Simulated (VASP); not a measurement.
# TiN in VASP: single point with PBE

Aim: the single point of TiN with PBE.

Everything below comes from runs of VASP 6.6.1. Logs are shortened: lines on timing, memory, paths and dates and some standing lists are left out, and cuts for length are marked.

### 1 The cell of the first run

The cell holds a slab with vacuum, 16 atoms: a = 6.244 Å, b = 6.244 Å, c = 25.403 Å, α = 90.00°, β = 90.00°, γ = 120.00°.

### 2 Single point, PBE

Input file INCAR:

```
  PREC = Accurate
  ENCUT = 520
  EDIFF = 1E-6
  ISMEAR = 1
  SIGMA = 0.1
  LREAL = F
  LASPH = T
  NELM = 120
  ALGO = Normal
  ISIF = 2
  LWAVE = F
  LCHARG = F
  LDIPOL = T
  IDIPOL = 3
  DIPOL = 0.5 0.5 0.678
  GGA = PE
  NBANDS = 82
  GGA_COMPAT = F
  NELMDL = -8
```

Input file KPOINTS:

```
regular mesh
0
Gamma
  6 6 1
```

Input file POSCAR:

```
TiN
1.0
    5.4073333126      3.1219253436      0.0000000000
   -5.4073333126      3.1219253436      0.0000000000
    0.0000000000      0.0000000000     25.4027530242
Ti N
8 8
Direct
    0.3333333333      0.6666666667      0.6260584161
    0.3291799554      0.1551606339      0.6106829584
    0.8259806785      0.6708200446      0.6106829584
    0.8448393661      0.1740193215      0.6106829584
    0.6875104096      0.8475617378      0.7124402941
    0.6666666667      0.3333333333      0.7125380716
    0.1524382622      0.8399486717      0.7124402941
    0.1600513283      0.3124895904      0.7124402941
    0.5146447316      0.0184785833      0.6467884089
    0.5038338517      0.4853552684      0.6467884089
    0.0000000000      0.0000000000      0.6556607533
   -0.0184785833      0.4961661483      0.6467884089
    0.8344874912      0.1708551869      0.7419760693
    0.8291448131      0.6636323044      0.7419760693
    0.3363676956      0.1655125088      0.7419760693
    0.3333333333      0.6666666667      0.7241922578
```

Potentials or basis: VASP PAW PBE potentials, release 64 (Ti_sv, N).

Launch:

```console
> cat potpaw_PBE.64/Ti_sv/POTCAR potpaw_PBE.64/N/POTCAR > POTCAR
> mpirun -np 1 vasp_std > vasp.out
```

OUTCAR:

```text
PREC = Accurate
   ENCUT = 520
   EDIFF = 1E-6
   ISMEAR = 1
   LREAL = F
   LASPH = T
   NELM = 120
   ISIF = 2
   GGA = PE
   NELMDL = -8

 ion  position               nearest neighbor table
   1  0.333  0.667  0.626-  12 1.97   9 1.97  10 1.97   7 2.91   5 2.91   8 2.91
   2  0.329  0.155  0.611-   9 1.97  10 2.01  11 2.12
   3  0.826  0.671  0.611-  10 1.97  12 2.01  11 2.12
   4  0.845  0.174  0.611-  12 1.97   9 2.01  11 2.12
   5  0.688  0.848  0.712-  13 1.90  14 1.92  16 1.94  11 2.22   1 2.91
   6  0.667  0.333  0.713-  13 1.94  15 1.94  14 1.94
   7  0.152  0.840  0.712-  14 1.90  15 1.92  16 1.94  11 2.22   1 2.91
   8  0.160  0.312  0.712-  15 1.90  13 1.92  16 1.94  11 2.22   1 2.91
   9  0.515  0.018  0.647-   1 1.97   2 1.97   4 2.01
  10  0.504  0.485  0.647-   1 1.97   3 1.97   2 2.01
  11  0.000  0.000  0.656-   3 2.12   2 2.12   4 2.12   5 2.22   8 2.22   7 2.22
  12  0.982  0.496  0.647-   1 1.97   4 1.97   3 2.01
  13  0.834  0.171  0.742-   5 1.90   8 1.92   6 1.94
  14  0.829  0.664  0.742-   7 1.90   5 1.92   6 1.94
  15  0.336  0.166  0.742-   8 1.90   7 1.92   6 1.94
  16  0.333  0.667  0.724-   7 1.94   5 1.94   8 1.94

  LATTYP: Found a hexagonal cell.
 ALAT       =     6.2438506872
 C/A-ratio  =     4.0684433848

  Lattice vectors:

 A1 = (   5.4073333126,   3.1219253436,   0.0000000000)
 A2 = (  -5.4073333126,   3.1219253436,   0.0000000000)
 A3 = (   0.0000000000,   0.0000000000,  25.4027530242)

Analysis of symmetry for initial positions (statically):
=====================================================================
 Subroutine PRICEL returns:
 Original cell was already a primitive cell.

 Routine SETGRP: Setting up the symmetry group for a
 hexagonal supercell.

 Subroutine GETGRP returns: Found  3 space group operations
 (whereof  3 operations were pure point group operations)
 out of a pool of 24 trial point group operations.

The static configuration has the point symmetry C_3 .

Analysis of symmetry for dynamics (positions and initial velocities):
=====================================================================
 Subroutine PRICEL returns:
 Original cell was already a primitive cell.

 Routine SETGRP: Setting up the symmetry group for a
 hexagonal supercell.

 Subroutine GETGRP returns: Found  3 space group operations
 (whereof  3 operations were pure point group operations)
 out of a pool of 24 trial point group operations.

The dynamic configuration has the point symmetry C_3 .

 Subroutine INISYM returns: Found  3 space group operations
 (whereof  3 operations are pure point group operations),
 and found     1 'primitive' translations

----------------------------------------------------------------------------------------
[... 123 lines left out ...]
     AMIX     =   0.40;   BMIX     =  1.00
     AMIX_MAG =   1.60;   BMIX_MAG =  1.00
  volume/ion in A,a.u.               =      53.60       361.74
  Fermi-wavevector in a.u.,A,eV,Ry     =   0.886099  1.674485 10.682910  0.785172
  Thomas-Fermi vector in A             =   2.007220
   LORBIT       =      0    0 simple, 1 ext, 2 COOP (PROOUT), +10 PAW based schemes
   GGA     = PE    functional components
   LHFCALC =     F    Hartree Fock is set to
   AEXX    =    0.0000 exact exchange contribution
   IVDW    =     0    specifies the selected vdW correction
   LEPSILON=     F    determine dielectric tensor
   LRPA    =     F    only Hartree local field effects (RPA)
 non-spin polarized calculation
 Methfessel and Paxton  Order N= 1 SIGMA  =   0.10
  energy-cutoff  :      520.00
  volume of cell :      857.66
 maximum number of plane-waves:     23146
 NGX is ok and might be reduce to    48
   NGX = 23   NGY = 23   NGZ = 95

 dipolmoment           0.000000      0.000000     -0.631749 electrons x Angstroem

 number of electron     136.0000017 magnetization

 dipolmoment           0.000000      0.000000      0.168647 electrons x Angstroem

 Free energy of the ion-electron system (eV)
  ---------------------------------------------------
  ext. energy  EPLUGINS =         0.00000000
  ---------------------------------------------------
  free energy    TOTEN  =      -143.38174512 eV

  energy without entropy =     -143.39002975  energy(sigma->0) =     -143.38450666

 E-fermi :  -1.9866     XC(G=0):  -3.1950

 val. band max:       -2.0015826505   @ k =   0.0000   0.0000   0.0000
 cond. band min:      -1.9753835166   @ k =   0.3333   0.3333   0.0000
 fundamental gap:      0.0261991339
 Fermi energy:        -1.9865731354

 k-point     1 :       0.0000    0.0000    0.0000
  band No.  band energies     occupation
      1     -59.8539      2.00000
      2     -59.6984      2.00000
      3     -59.6585      2.00000
      4     -59.6585      2.00000
      5     -59.4555      2.00000
      6     -59.4262      2.00000
[... 653 lines left out ...]
     79      -0.6660     -0.00000
     80      -0.6431     -0.00000
 [bands above 80 left out]

------------------------ aborting loop because EDIFF is reached ----------------------------------------

 vacuum level on the upper side and lower side of the slab       (xc-potential included)         0.305        -0.559

  FORCE on cell =-STRESS in cart. coord.  units (eV):
  Direction    XX          YY          ZZ          XY          YZ          ZX
  --------------------------------------------------------------------------------------
  -------------------------------------------------------------------------------------
  Total       -3.1121240     -3.1121240     -3.1449832     -0.0000004      0.0000000      0.0000000
  in kB       -5.8136789     -5.8136789     -5.8750623     -0.0000007      0.0000000      0.0000000
  external PRESSURE =      -5.8341400 kB  Pullay stress =       0.0000000 kB

 VOLUME and BASIS-vectors are now :
 -----------------------------------------------------------------------------
  energy-cutoff  :      520.00
  volume of cell :      857.66
      direct lattice vectors                 reciprocal lattice vectors
     5.407333313  3.121925344  0.000000000     0.092467020  0.160157577  0.000000000
    -5.407333313  3.121925344  0.000000000    -0.092467020  0.160157577  0.000000000
     0.000000000  0.000000000 25.402753024     0.000000000  0.000000000  0.039365812

 POSITION                                       TOTAL-FORCE (eV/Angst)
 -----------------------------------------------------------------------------------
     -1.80244      3.12193     15.90361         0.000000     -0.000000      0.103961
      0.94098      1.51208     15.51303        -0.375091     -0.088957      1.037464
      0.83901      4.67290     15.51303         0.110506      0.369317      1.037464
      3.62735      3.18080     15.51303         0.264585     -0.280360      1.037464
     -0.86545      4.79238     18.09794         0.037896     -0.025641     -0.138935
      1.80244      3.12193     18.10043         0.000000     -0.000000     -0.057062
[... 8 lines left out ...]
      0.92387      1.56683     18.84823         0.058644      0.067255      0.123900
     -1.80244      3.12193     18.39648         0.000000     -0.000000     -0.004234
 -----------------------------------------------------------------------------------
    total drift:                                0.000002     -0.000001     -0.000481

  FREE ENERGIE OF THE ION-ELECTRON SYSTEM (eV)
  ---------------------------------------------------
  free  energy   TOTEN  =      -143.3817451217 eV

  energy  without entropy=     -143.3900297462  energy(sigma->0) =     -143.38450666

 vacuum level on the upper side and lower side of the slab         3.267         2.379
```

OSZICAR:

```text
N       E                     dE             d eps       ncg     rms          rms(c)
DAV:   1     0.167336011961E+04    0.16734E+04   -0.67882E+04  1600   0.147E+03
DAV:   2     0.120615511699E+03   -0.15527E+04   -0.15218E+04  1590   0.454E+02
DAV:   3    -0.158674103673E+03   -0.27929E+03   -0.27710E+03  1884   0.180E+02
DAV:   4    -0.187885658183E+03   -0.29212E+02   -0.29009E+02  2032   0.550E+01
[... 27 lines left out ...]
DAV:  32    -0.143381733091E+03   -0.75564E-05   -0.27495E-07   928   0.198E-03    0.562E-04
DAV:  33    -0.143381739459E+03   -0.63686E-05   -0.27398E-07   904   0.162E-03    0.648E-04
DAV:  34    -0.143381742377E+03   -0.29171E-05   -0.16275E-07   888   0.152E-03    0.369E-04
DAV:  35    -0.143381744599E+03   -0.22227E-05   -0.18999E-07   880   0.106E-03    0.260E-04
DAV:  36    -0.143381745122E+03   -0.52246E-06   -0.65480E-08   872   0.837E-04
   1 F= -.14338175E+03 E0= -.14338451E+03  d E =0.828462E-02
```

stdout:

```text
POSCAR found type information on POSCAR TiN
 POSCAR found :  2 types and      16 ions
 scaLAPACK will be used
 LDA part: xc-table for (Slater+PW92), standard interpolation
 POSCAR, INCAR and KPOINTS ok, starting setup
 FFT: planning ... GRIDC
 FFT: planning ... GRID_SOFT
 FFT: planning ... GRID
 WAVECAR not read
 entering main loop
```

Wall time 58 min (1 thread of Intel Xeon 8259CL, shared host); peak memory 1.1 GiB.

What came out:

* Free energy: -143.3817 eV
* Largest force: 1.107 eV/Å
* Band gap on the k mesh: 0.03 eV (least direct gap 0.06 eV)

Forces on the atoms (eV/Å):
```
Ti   0.000  0.000  0.104
Ti  -0.375 -0.089  1.037
Ti   0.111  0.369  1.037
Ti   0.265 -0.280  1.037
Ti   0.038 -0.026 -0.139
Ti   0.000  0.000 -0.057
Ti   0.003  0.046 -0.139
Ti  -0.041 -0.020 -0.139
N   -0.151  0.301 -0.766
N    0.336 -0.020 -0.766
N    0.000  0.000 -0.813
N   -0.185 -0.282 -0.766
N   -0.088  0.017  0.124
N    0.029 -0.084  0.124
N    0.059  0.067  0.124
N    0.000  0.000 -0.004
```
